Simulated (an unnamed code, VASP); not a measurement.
# One calculation of CsScCl3, two programs

```
Cs Sc Cl
1.0
     7.50059    0.00000    0.00000
    -3.75030    6.49570    0.00000
     0.00000    0.00000    5.95530
Cs Sc Cl
2 2 6
Direct
  0.33333 0.66667 0.75000
  0.66667 0.33333 0.25000
  0.00000 0.00000 0.00000
  0.00000 0.00000 0.50000
  0.16291 0.83709 0.25000
  0.32583 0.16291 0.75000
  0.16291 0.32583 0.25000
  0.83709 0.16291 0.75000
  0.67417 0.83709 0.25000
  0.83709 0.67417 0.75000
```

Alike in both runs: functional r2SCAN; k mesh 5 × 5 × 6; occupations fermi-dirac, width 0.1 eV; no spin polarisation.

The unnamed code relaxed the structure, and its values are those at the end. VASP's run is a single point on that final structure, the one shown.

```csv
,VASP,unnamed code
version,VASP 6.6.1,unnamed code
potentials or method,"VASP PAW PBE potentials, release 64 (Cs_sv, Sc_sv, Cl)",PAW plane waves
plane-wave cutoff (eV),520,500
valence electrons in the cell,82,82
```

```csv
,VASP,unnamed code,unnamed code less VASP
pressure (GPa),0.0,-0.1,-0.07
rms of the force components (eV/Å),0.013,0.003,-0.0095
```

VASP's potentials were made for PBE, not for r2SCAN. The unnamed code's warnings: stress scf threshold loose.

Neither program's run includes spin-orbit coupling.

Run times:

- unnamed code: 32 s of wall time on 4 threads of an Intel Xeon Platinum 8488C (Sapphire Rapids), started by `dft run input.yaml --threads 4 --pin off --max-ram 10240MiB --backend cpu --events-out ev --progress --plain --runs-dir out`.

Each time is that of a single run on a shared host, so it is rough. The unnamed code's time covers its whole relaxation, of 2 steps. The unnamed code was a development build.
